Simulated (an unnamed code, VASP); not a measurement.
# MgSe in VASP and in the unnamed code

```xyz
2
Lattice="0.0144 2.9838 2.9464 2.9838 0.0144 2.9464 2.9982 2.9982 0.0000" Properties=species:S:1:pos:R:3 pbc="T T T"
Mg    0.0000    0.0000    0.0058
Se    1.4991    1.4991    1.4674
```

Change from the starting cell: strained cell.

Alike in both runs: functional PBEsol; k mesh 6 × 6 × 6; occupations gaussian, width 0.02 eV; no spin polarisation.

The unnamed code relaxed the structure, and its values are those at the end. VASP's run is a single point on that final structure, the one shown.

|  | VASP | unnamed code |
| --- | --- | --- |
| version | VASP 6.6.1 | unnamed code |
| potentials or method | VASP PAW PBE potentials, release 64 (Mg, Se) | scalar-relativistic, plane waves, PAW |
| plane-wave cutoff (eV) | 600 | 420 |
| valence electrons in the cell | 8 | 26 |

```tsv
	VASP	unnamed code	unnamed code less VASP
gap on the k mesh at the Fermi level (eV)	2.49	2.48	-0.002
least direct gap on the mesh (eV)	2.49	2.48	-0.002
pressure (GPa)	-0.1	-0.1	0.00
```

VASP's potentials were made for PBE, not for PBEsol, and the unnamed code warns of the same on its side. VASP's potentials hold 8 valence electrons a cell and the unnamed code's 26, so a difference there can come from the potentials and not from the codes. The unnamed code's warnings: stress scf threshold loose.

Time and hardware:

|  | VASP | unnamed code |
| --- | --- | --- |
| wall time | not given | 1.1 s |
| run on | 1 core | 4 threads |
| processor | Intel Xeon 8259CL | Intel Xeon 6975P-C (Granite Rapids) |
| launch command | `mpirun -np 1 vasp_std > vasp.out` | `dft run input.yaml --threads 4 --pin off --max-ram 10240MiB --backend cpu --events-out ev --progress --plain --runs-dir out` |

Each time is that of a single run on a shared host, so it is rough. The unnamed code's time covers its whole relaxation, of 2 steps. The unnamed code was a development build.
